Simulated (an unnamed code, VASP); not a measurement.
Two plane-wave programs on AlNi

The input INCAR:

```
SYSTEM = AlNi
PREC = Accurate ; ENCUT = 520
EDIFF = 1E-7 ; ISMEAR = 0
SIGMA = 0.15 ; LREAL = .FALSE.
LASPH = .TRUE. ; NELM = 100
ALGO = Fast ; ISIF = 2
LWAVE = .FALSE. ; LCHARG = .FALSE.
GGA = PE ; NBANDS = 14
```

KPOINTS

```
Automatic mesh
0
G
  16 16 16
  0 0 0
```

POSCAR

```
AlNi
1.0
    2.8927237805      0.0000000000      0.0000000000
    0.0000000000      2.8927237805      0.0000000000
    0.0000000000      0.0000000000      2.8927237805
Al Ni
1 1
Direct
   -0.0138277980     -0.0069138990      0.0000000000
    0.5063566817      0.5031783409      0.5000000000
```

Input for the unnamed code:

```yaml
crystal:
  lattice:
    - [2.8927237805, 0.0, 0.0]
    - [0.0, 2.8927237805, 0.0]
    - [0.0, 0.0, 2.8927237805]
  atoms:
    - { symbol: Al, position: [-0.013827798, -0.006913899, 0.0] }
    - { symbol: Ni, position: [0.5063566817, 0.5031783409, 0.5] }
basis:
  ecutwfc: 520.0
kpoints:
  mp_grid: { grid: [16, 16, 16] }
hamiltonian:
  xc: pbe
  pseudopotentials: { kind: paw, paw: { folder: soft_1 } }
scf:
  occupations: { method: gaussian, width: 0.15 }
output:
  forces: true
  stress: true
  eigenvalues: true
```

Change from the starting cell: mode 4 frozen in at -0.040 Å and mode 5 at -0.020 Å (largest displacements).

Alike in both runs: task single point; functional PBE; k mesh 16 × 16 × 16; occupations gaussian, width 0.15 eV; no spin polarisation.

|  | VASP | unnamed code |
| --- | --- | --- |
| version | VASP 6.6.1 | unnamed code |
| potentials or method | VASP PAW PBE potentials, release 64 (Al, Ni) | scalar-relativistic, plane waves, PAW |
| plane-wave cutoff (eV) | 520 | 520 |
| valence electrons in the cell | 13 | 21 |

|  | VASP | unnamed code | unnamed code less VASP |
| --- | --- | --- | --- |
| gap on the k mesh at the Fermi level (eV) | none | none | - |
| pressure (GPa) | 0.4 | 0.3 | -0.14 |
| traceless stress, the component that is largest in VASP (GPa) | 0.24 | 0.24 | -0.003 |
| rms of the force components (eV/Å) | 0.216 | 0.214 | -0.0016 |

Atom by atom the forces differ by 0.002 eV/Å (rms over components). A gap of «none» marks a metal or a gap that the smearing closes. The functional is the same, so the differences come from potentials, cutoffs and numerics. VASP's potentials hold 13 valence electrons a cell and the unnamed code's 21, so a difference there can come from the potentials and not from the codes.

How long it took:

|  | unnamed code | VASP |
| --- | --- | --- |
| wall time | 48 s | not given |
| run on | 2 threads | 1 core |
| processor | Arm Neoverse N1 | Intel Xeon Platinum 8259CL (Skylake/Cascade Lake) |
| launch command | `dft run input.yaml --threads 2 --pin off --max-ram 4096MiB --backend cpu --events-out ev --progress --plain --runs-dir out` | `mpirun -np 1 vasp_std > vasp.out` |

Each run was timed once on a shared host, so it is rough. A time includes anything else that the run computed. The unnamed code was a development build. These times show the scale of the cost.
